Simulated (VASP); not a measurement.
# Ti (I4/mmm) in VASP: further runs, part 2 of 2

VASP 6.6.1.

**4. Single point, r2SCAN (strain +0.0750 x Voigt [0, 0, 1, 0, 0, 0])**

Input file POSCAR:

```
Ti
1.0
    0.0000000000      2.0300000000      2.1822500000
    2.0300000000      0.0000000000      2.1822500000
    2.0300000000      2.0300000000      0.0000000000
Ti
1
Direct
    0.0000000000      0.0000000000      0.0000000000
```

Input file INCAR.step1:

```
SYSTEM = Ti
PREC = Accurate ; ENCUT = 520
ISMEAR = 0 ; SIGMA = 0.15
LREAL = .FALSE. ; LASPH = .TRUE.
NELM = 100 ; NBANDS = 12
GGA = PE ; ALGO = Normal
EDIFF = 1E-4 ; LWAVE = .TRUE.
LCHARG = .FALSE.
```

Input file INCAR.step2:

```
SYSTEM = Ti
PREC = Accurate ; ENCUT = 520
EDIFF = 1E-7 ; ISMEAR = 0
SIGMA = 0.15 ; LREAL = .FALSE.
LASPH = .TRUE. ; NELM = 100
ALGO = Normal ; ISIF = 2
LWAVE = .FALSE. ; LCHARG = .TRUE.
METAGGA = R2SCAN ; LMIXTAU = .TRUE.
LELF = .TRUE. ; LVHAR = .TRUE.
NBANDS = 12 ; ISTART = 1
```

Input file KPOINTS:

```
regular mesh
0
G
  20 20 20
  0 0 0
```

Potentials or basis: VASP PAW PBE potentials, release 64 (Ti_sv).

On the command line:

```sh
$ cat potpaw_PBE.64/Ti_sv/POTCAR > POTCAR
$ cp INCAR.step1 INCAR
$ mpirun -np 1 vasp_std > vasp.out
$ cp INCAR.step2 INCAR
$ mpirun -np 1 vasp_std > vasp.out
```

OUTCAR:

```text
SYSTEM = Ti
   PREC = Accurate
   ENCUT = 520
   EDIFF = 1E-7
   ISMEAR = 0
   LREAL = .FALSE.
   LASPH = .TRUE.
   NELM = 100
   ISIF = 2
   METAGGA = R2SCAN
   ISTART = 1

 ion  position               nearest neighbor table
   1  0.000  0.000  0.000-

  LATTYP: Found a body centered tetragonal cell.
 ALAT       =     2.8708535316
 C/A-ratio  =     1.5202795796

  Lattice vectors:

 A1 = (  -2.0300000000,   0.0000000000,   2.1822500000)
 A2 = (   2.0300000000,   0.0000000000,   2.1822500000)
 A3 = (   0.0000000000,   2.0300000000,  -2.1822500000)

Analysis of symmetry for initial positions (statically):
=====================================================================
 Subroutine PRICEL returns:
 Original cell was already a primitive cell.

 Routine SETGRP: Setting up the symmetry group for a
 body centered tetragonal supercell.

 Subroutine GETGRP returns: Found 16 space group operations
 (whereof 16 operations were pure point group operations)
 out of a pool of 16 trial point group operations.

The static configuration has the point symmetry D_4h.

Analysis of symmetry for dynamics (positions and initial velocities):
=====================================================================
 Subroutine PRICEL returns:
 Original cell was already a primitive cell.

 Routine SETGRP: Setting up the symmetry group for a
 body centered tetragonal supercell.

 Subroutine GETGRP returns: Found 16 space group operations
 (whereof 16 operations were pure point group operations)
 out of a pool of 16 trial point group operations.

The dynamic configuration has the point symmetry D_4h.

 Subroutine INISYM returns: Found 16 space group operations
 (whereof 16 operations are pure point group operations),
 and found     1 'primitive' translations

----------------------------------------------------------------------------------------

                                     Primitive cell

  volume of cell :      17.9857
[... 114 lines left out ...]
   AEXX    =    0.0000 exact exchange contribution
   IVDW    =     0    specifies the selected vdW correction
   LEPSILON=     F    determine dielectric tensor
   LRPA    =     F    only Hartree local field effects (RPA)
 non-spin polarized calculation
 Gauss-broadening in eV      SIGMA  =   0.15
  energy-cutoff  :      520.00
  volume of cell :       17.99
 maximum number of plane-waves:       504
 NGX is ok and might be reduce to    24

 number of electron      11.9999996 magnetization

 Free energy of the ion-electron system (eV)
  ---------------------------------------------------
  ext. energy  EPLUGINS =         0.00000000
  ---------------------------------------------------
  free energy    TOTEN  =       -12.87637355 eV

  energy without entropy =      -12.85683467  energy(sigma->0) =      -12.86660411

 E-fermi :   7.8457     XC(G=0): -12.2332

 val. band max:        7.8422624662   @ k =  -0.2000   0.1000   0.0500
 cond. band min:       7.8466502913   @ k =   0.3000   0.1000   0.0500
 fundamental gap:      0.0043878251
 Fermi energy:         7.8457373575

 k-point     1 :       0.0000    0.0000    0.0000
  band No.  band energies     occupation
      1     -51.2613      2.00000
      2     -26.1037      2.00000
      3     -26.0987      2.00000
      4     -26.0986      2.00000
      5       1.4763      2.00000
      6       8.4731      0.00000
      7       9.0462      0.00000
      8       9.0462      0.00000
      9      10.1977      0.00000
     10      10.8532      0.00000
     11      23.5450      0.00000
     12      27.0467      0.00000
[... 331 lines left out ...]
 k-point    24 :      -0.3500    0.0500    0.0000
  band No.  band energies     occupation
      1     -51.1653      2.00000
      2     -26.6325      2.00000
      3     -26.2037      2.00000
      4     -26.1364      2.00000
      5       4.7601      2.00000
      6       7.7708      1.52036
      7       8.6003      0.00000
      8       9.2455      0.00000
      9      10.9659      0.00000
     10      11.4320      0.00000
     11      17.8021      0.00000
     12      22.9613      0.00000

 [... further k-points ...]

------------------------ aborting loop because EDIFF is reached ----------------------------------------

  FORCE on cell =-STRESS in cart. coord.  units (eV):
  Direction    XX          YY          ZZ          XY          YZ          ZX
  --------------------------------------------------------------------------------------
  -------------------------------------------------------------------------------------
  Total       -0.2958037     -0.2958037     -0.5638339      0.0000000      0.0000000      0.0000000
  in kB      -26.3504247    -26.3504247    -50.2267644      0.0000000      0.0000000      0.0000000
  external PRESSURE =     -34.3092046 kB  Pullay stress =       0.0000000 kB

 VOLUME and BASIS-vectors are now :
 -----------------------------------------------------------------------------
  energy-cutoff  :      520.00
  volume of cell :       17.99
      direct lattice vectors                 reciprocal lattice vectors
     0.000000000  2.030000000  2.182250000    -0.246305419  0.246305419  0.229121320
     2.030000000  0.000000000  2.182250000     0.246305419 -0.246305419  0.229121320
     2.030000000  2.030000000  0.000000000     0.246305419  0.246305419 -0.229121320

 POSITION                                       TOTAL-FORCE (eV/Angst)
 -----------------------------------------------------------------------------------
      0.00000      0.00000      0.00000         0.000000     -0.000000      0.000000
 -----------------------------------------------------------------------------------
    total drift:                               -0.000000      0.000000     -0.000000

  FREE ENERGIE OF THE ION-ELECTRON SYSTEM (eV)
  ---------------------------------------------------
  free  energy   TOTEN  =       -12.8763735477 eV

  energy  without entropy=      -12.8568346700  energy(sigma->0) =      -12.86660411
```

OSZICAR.step1:

```text
N       E                     dE             d eps       ncg     rms          rms(c)
DAV:   1     0.865732955620E+02    0.86573E+02   -0.65216E+03 15424   0.119E+03
DAV:   2    -0.439908613873E+01   -0.90972E+02   -0.88629E+02 15648   0.296E+02
DAV:   3    -0.876208131398E+01   -0.43630E+01   -0.43171E+01 21752   0.655E+01
DAV:   4    -0.885408371882E+01   -0.92002E-01   -0.91896E-01 17340   0.843E+00
DAV:   5    -0.885629060257E+01   -0.22069E-02   -0.22068E-02 18512   0.117E+00    0.806E+00
DAV:   6    -0.778080849519E+01    0.10755E+01   -0.22416E+00 16704   0.221E+01    0.206E+00
DAV:   7    -0.776594258181E+01    0.14866E-01   -0.93899E-02 18920   0.349E+00    0.125E+00
DAV:   8    -0.777366895234E+01   -0.77264E-02   -0.35927E-02 15756   0.249E+00    0.178E-01
DAV:   9    -0.777392305897E+01   -0.25411E-03   -0.44182E-03 19996   0.788E-01    0.825E-02
DAV:  10    -0.777393539390E+01   -0.12335E-04   -0.24442E-04 16276   0.190E-01
   1 F= -.77739354E+01 E0= -.77628784E+01  d E =-.221140E-01
```

It took 4.4 min on 1 thread of Intel Xeon Platinum 8488C (Sapphire Rapids), shared host; peak memory 0.25 GiB.

What came out:

- Free energy: -12.8764 eV
- Pressure: -3.4 GPa
- Band gap on the k mesh: zero (bands 6 and 7 overlap by 1.37 eV)

Levels at points of the mesh, in eV from the Fermi level:
```tsv
k point	band 4	band 5	band 6	band 7	band 8	band 9
(0.00, 0.00, 0.00)	-33.94	-6.37	0.63	1.20	1.20	2.35
(0.50, 0.00, 0.00)	-33.99	-2.61	0.40	0.64	1.23	3.56
(0.50, 0.50, 0.00)	-34.12	-2.53	-1.54	1.78	3.77	3.88
(0.50, 0.00, 0.50)	-34.14	-2.50	-1.69	3.16	3.68	3.69
```

Caveat: the cell differs from its parent crystal (strain +0.0750 x Voigt [0, 0, 1, 0, 0, 0]); the cell stands under tension; the PAW data sets were made with another functional, which shifts forces and pressure a little.

**5. The runs side by side**

| cell | gap on the mesh (eV) | pressure (GPa) |
| --- | --- | --- |
| a = 2.818, b = 2.818, c = 2.871 Å, angles 59.4, 59.4, 61.3°, 1 atom | none | 9.9 |
| a = 2.925, b = 2.925, c = 2.871 Å, angles 60.6, 60.6, 58.8°, 1 atom | none | 0.4 |
| a = 2.980, b = 2.980, c = 2.871 Å, angles 61.2, 61.2, 57.6°, 1 atom | none | -3.4 |

Alike in all rows: task single point; level r2SCAN; potentials or basis VASP PAW PBE potentials, release 64 (Ti_sv); no spin polarisation; k mesh 20 × 20 × 20; cutoff (eV) 520; smearing gaussian 0.15 eV.

Caveats: the PAW data sets were made with another functional, which shifts forces and pressure a little; the cell stands under pressure (at least some runs); the cell stands under tension (at least some runs).

Total energies depend on the potentials used, so only differences within one code and one set of settings carry meaning.
